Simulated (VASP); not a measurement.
# ZrO2 (l.b) (Fm-3m) in VASP: single point with LDA

Aim: the single point of ZrO2 (l.b) with LDA.

Program: VASP 6.6.1. These are calculated values, not measurements. Logs are shortened: lines on timing, memory, paths and dates and some standing lists are left out, and cuts for length are marked.

### 1 The cell of the first run

It takes space group Fm-3m (No. 225, cubic). Conventional cell: a = 5.026 Å, b = 5.026 Å, c = 5.026 Å, α = 90.00°, β = 90.00°, γ = 90.00°. Zr (site symmetry m-3m) has 8 O at 2.18 Å within 2.9 Å. Within 2.9 Å of O (site symmetry -43m) lie 4 Zr at 2.18 Å and 6 O at 2.51 Å.

### 2 Single point, LDA

INCAR reads:

```
PREC     = Accurate       # precision mode
ENCUT    = 600            # plane-wave cutoff, eV
EDIFF    = 1E-6           # SCF threshold, eV
ISMEAR   = 0              # smearing method
SIGMA    = 0.02           # smearing width, eV
LREAL    = F              # projectors in reciprocal space
LASPH    = T              # aspherical terms in the spheres
NELM     = 120            # most SCF steps
ALGO     = Normal         # electronic algorithm
ISIF     = 2              # what is computed and relaxed
LWAVE    = F              # write WAVECAR
LCHARG   = F              # write CHGCAR
NBANDS   = 19             # bands
GGA_COMPAT= F
```

KPOINTS reads:

```
regular mesh
0
Gamma
  8 8 8
```

POSCAR reads:

```
ZrO2
1.0
    0.0000000000      2.5132361920      2.5132361920
    2.5132361920      0.0000000000      2.5132361920
    2.5132361920      2.5132361920      0.0000000000
Zr O
1 2
Direct
    0.0000000000      0.0000000000      0.0000000000
    0.2500000000      0.2500000000      0.2500000000
    0.7500000000      0.7500000000      0.7500000000
```

Potentials or basis: VASP PAW LDA potentials, release 64 (Zr_sv, O).

Launch:

```sh
$ cat potpaw_LDA.64/Zr_sv/POTCAR potpaw_LDA.64/O/POTCAR > POTCAR
$ mpirun -np 1 vasp_std > vasp.out
```

OUTCAR:

```text
PREC = Accurate
   ENCUT = 600
   EDIFF = 1E-6
   ISMEAR = 0
   LREAL = F
   LASPH = T
   NELM = 120
   ISIF = 2

 ion  position               nearest neighbor table
   1  0.000  0.000  0.000-   3 2.18   3 2.18   3 2.18   2 2.18   3 2.18   2 2.18   2 2.18   2 2.18

   2  0.250  0.250  0.250-   1 2.18   1 2.18   1 2.18   1 2.18
   3  0.750  0.750  0.750-   1 2.18   1 2.18   1 2.18   1 2.18

  LATTYP: Found a face centered cubic cell.
 ALAT       =     5.0264723840

  Lattice vectors:

 A1 = (   0.0000000000,   2.5132361920,   2.5132361920)
 A2 = (   2.5132361920,   0.0000000000,   2.5132361920)
 A3 = (   2.5132361920,   2.5132361920,   0.0000000000)

Analysis of symmetry for initial positions (statically):
=====================================================================
 Subroutine PRICEL returns:
 Original cell was already a primitive cell.

 Routine SETGRP: Setting up the symmetry group for a
 face centered cubic supercell.

 Subroutine GETGRP returns: Found 48 space group operations
 (whereof 48 operations were pure point group operations)
 out of a pool of 48 trial point group operations.

The static configuration has the point symmetry O_h .

Analysis of symmetry for dynamics (positions and initial velocities):
=====================================================================
 Subroutine PRICEL returns:
 Original cell was already a primitive cell.

 Routine SETGRP: Setting up the symmetry group for a
 face centered cubic supercell.

 Subroutine GETGRP returns: Found 48 space group operations
 (whereof 48 operations were pure point group operations)
 out of a pool of 48 trial point group operations.

The dynamic configuration has the point symmetry O_h .

 Subroutine INISYM returns: Found 48 space group operations
 (whereof 48 operations are pure point group operations),
 and found     1 'primitive' translations

----------------------------------------------------------------------------------------

                                     Primitive cell

  volume of cell :      31.7490

  direct lattice vectors                    reciprocal lattice vectors
     0.000000000  2.513236192  2.513236192    -0.198946681  0.198946681  0.198946681
     2.513236192  0.000000000  2.513236192     0.198946681 -0.198946681  0.198946681
     2.513236192  2.513236192  0.000000000     0.198946681  0.198946681 -0.198946681

  length of vectors
[... 77 lines left out ...]
   ICHARG =      2    charge: 1-file 2-atom 10-const
   ISPIN  =      1    spin polarized calculation?
   LNONCOLLINEAR =      F non collinear calculations
   LSORBIT =      F    spin-orbit coupling
   LASPH  =      T    aspherical Exc in radial PAW
   ENCUT  =  600.0 eV  44.10 Ry    6.64 a.u.   7.10  7.10  7.10*2*pi/ulx,y,z
   NELM   =    120;   NELMIN=  2; NELMDL= -5     # of ELM steps
   EDIFF  = 0.1E-05   stopping-criterion for ELM
   LREAL  =      F    real-space projection
   EDIFFG = 0.1E-04   stopping-criterion for IOM
   NSW    =      0    number of steps for IOM
   IBRION =     -1    ionic relax: 0-MD 1-quasi-New 2-CG
   NFREE  =      0    steps in history (QN), initial steepest desc. (CG)
   ISIF   =      2    stress and relaxation
   ISYM   =      2    0-nonsym 1-usesym 2-fastsym
   POTIM  = 0.5000    time-step for ionic-motion
   TEBEG  =    0.0;   TEEND  =   0.0 temperature during run
   PSTRESS=    0.0 pullay stress
   NELECT =      24.0000    total number of electrons
   NUPDOWN=      -1.0000    fix difference up-down
   EMIN   =  10.00;   EMAX   =-10.00  energy-range for DOS
   EFERMI =   0.00;   METHOD = LEGACY
   ISMEAR =     0;   SIGMA  =   0.02  broadening in eV -4-tet -1-fermi 0-gaus
   EFERMI_NEDOS =   21; number of points for ismear=-14 and -15
   IALGO  =     38    algorithm
   IMIX   =      4    mixing-type and parameters
     AMIX     =   0.40;   BMIX     =  1.00
     AMIX_MAG =   1.60;   BMIX_MAG =  1.00
  volume/ion in A,a.u.               =      10.58        71.42
  Fermi-wavevector in a.u.,A,eV,Ry     =   1.491312  2.818172 30.259527  2.224012
  Thomas-Fermi vector in A             =   2.603983
   LORBIT       =      0    0 simple, 1 ext, 2 COOP (PROOUT), +10 PAW based schemes
   GGA     = CA    functional components
   LHFCALC =     F    Hartree Fock is set to
   AEXX    =    0.0000 exact exchange contribution
   IVDW    =     0    specifies the selected vdW correction
   LEPSILON=     F    determine dielectric tensor
   LRPA    =     F    only Hartree local field effects (RPA)
 non-spin polarized calculation
 Gauss-broadening in eV      SIGMA  =   0.02
  energy-cutoff  :      600.00
  volume of cell :       31.75
 maximum number of plane-waves:      1068
   NGX = 15   NGY = 15   NGZ = 15

 number of electron      23.9999996 magnetization

 Free energy of the ion-electron system (eV)
  ---------------------------------------------------
  ext. energy  EPLUGINS =         0.00000000
  ---------------------------------------------------
  free energy    TOTEN  =       -31.37224165 eV

  energy without entropy =      -31.37224165  energy(sigma->0) =      -31.37224165

 E-fermi :   7.6305     XC(G=0): -12.4753

 val. band max:        7.3772052771   @ k =   0.5000   0.5000   0.0000
 cond. band min:      10.7074232683   @ k =   0.0000   0.0000   0.0000
 fundamental gap:      3.3302179912
 Fermi energy:         7.6304632417

 k-point     1 :       0.0000    0.0000    0.0000
  band No.  band energies     occupation
      1     -40.1865      2.00000
      2     -18.1775      2.00000
      3     -18.1775      2.00000
      4     -18.1775      2.00000
      5     -10.7304      2.00000
      6      -7.9181      2.00000
[... 505 lines left out ...]
      6      -8.5092      2.00000
[... 11 lines left out ...]
     18      18.0253      0.00000
     19      22.2988      0.00000

 [... further k-points ...]
[... 5 lines left out ...]
  --------------------------------------------------------------------------------------
  -------------------------------------------------------------------------------------
  Total        0.1092799      0.1092799      0.1092799      0.0000000      0.0000000      0.0000000
  in kB        5.5146871      5.5146871      5.5146871      0.0000000      0.0000000      0.0000000
  external PRESSURE =       5.5146871 kB  Pullay stress =       0.0000000 kB

 VOLUME and BASIS-vectors are now :
 -----------------------------------------------------------------------------
  energy-cutoff  :      600.00
  volume of cell :       31.75
      direct lattice vectors                 reciprocal lattice vectors
     0.000000000  2.513236192  2.513236192    -0.198946681  0.198946681  0.198946681
     2.513236192  0.000000000  2.513236192     0.198946681 -0.198946681  0.198946681
     2.513236192  2.513236192  0.000000000     0.198946681  0.198946681 -0.198946681

 POSITION                                       TOTAL-FORCE (eV/Angst)
 -----------------------------------------------------------------------------------
      0.00000      0.00000      0.00000         0.000000     -0.000000     -0.000000
      1.25662      1.25662      1.25662         0.000000     -0.000000      0.000000
      3.76985      3.76985      3.76985        -0.000000      0.000000     -0.000000
 -----------------------------------------------------------------------------------
    total drift:                                0.000000      0.000000      0.000000

  FREE ENERGIE OF THE ION-ELECTRON SYSTEM (eV)
  ---------------------------------------------------
  free  energy   TOTEN  =       -31.3722416453 eV

  energy  without entropy=      -31.3722416453  energy(sigma->0) =      -31.37224165
```

OSZICAR:

```text
N       E                     dE             d eps       ncg     rms          rms(c)
DAV:   1     0.197014179048E+03    0.19701E+03   -0.15483E+04  1102   0.145E+03
DAV:   2    -0.276683648871E+02   -0.22468E+03   -0.21854E+03  1330   0.366E+02
DAV:   3    -0.372118422141E+02   -0.95435E+01   -0.94830E+01  1460   0.732E+01
DAV:   4    -0.374911402138E+02   -0.27930E+00   -0.27873E+00  1559   0.972E+00
DAV:   5    -0.374947624730E+02   -0.36223E-02   -0.36219E-02  1319   0.109E+00    0.265E+01
DAV:   6    -0.315551145548E+02    0.59396E+01   -0.22090E+01  1185   0.391E+01    0.959E+00
DAV:   7    -0.314401852400E+02    0.11493E+00   -0.10119E+00  1330   0.783E+00    0.778E+00
DAV:   8    -0.313948721726E+02    0.45313E-01   -0.39171E-01  1248   0.554E+00    0.350E+00
DAV:   9    -0.313723233738E+02    0.22549E-01   -0.71327E-02  1224   0.232E+00    0.436E-01
DAV:  10    -0.313724349057E+02   -0.11153E-03   -0.40406E-03  1349   0.622E-01    0.364E-01
DAV:  11    -0.313722416945E+02    0.19321E-03   -0.76032E-04  1204   0.281E-01    0.305E-02
DAV:  12    -0.313722442749E+02   -0.25804E-05   -0.39219E-05  1441   0.445E-02    0.360E-02
DAV:  13    -0.313722415945E+02    0.26804E-05   -0.92426E-06  1281   0.244E-02    0.265E-03
DAV:  14    -0.313722416453E+02   -0.50785E-07   -0.71429E-07   736   0.897E-03
   1 F= -.31372242E+02 E0= -.31372242E+02  d E =-.151923E-73
```

stdout:

```text
POSCAR found type information on POSCAR ZrO
 POSCAR found :  2 types and       3 ions
 scaLAPACK will be used
 LDA part: xc-table for (Slater(with rela. corr.)+CA(PZ))
 , standard interpolation
 POSCAR, INCAR and KPOINTS ok, starting setup
 FFT: planning ... GRIDC
 FFT: planning ... GRID_SOFT
 FFT: planning ... GRID
 WAVECAR not read
 entering main loop
```

It took 12 s on 1 thread of Intel Xeon Platinum 8488C (Sapphire Rapids), shared host; peak memory 0.15 GiB.

What came out:

```yaml
Free_energy: -31.3722 eV
Pressure: 0.6 GPa
Band_gap_on_the_k_mesh: 3.33 eV, indirect (least direct gap 3.79 eV)
```

A k mesh can miss the band edges. A hybrid or GW would open this gap; LDA tends to underestimate it.
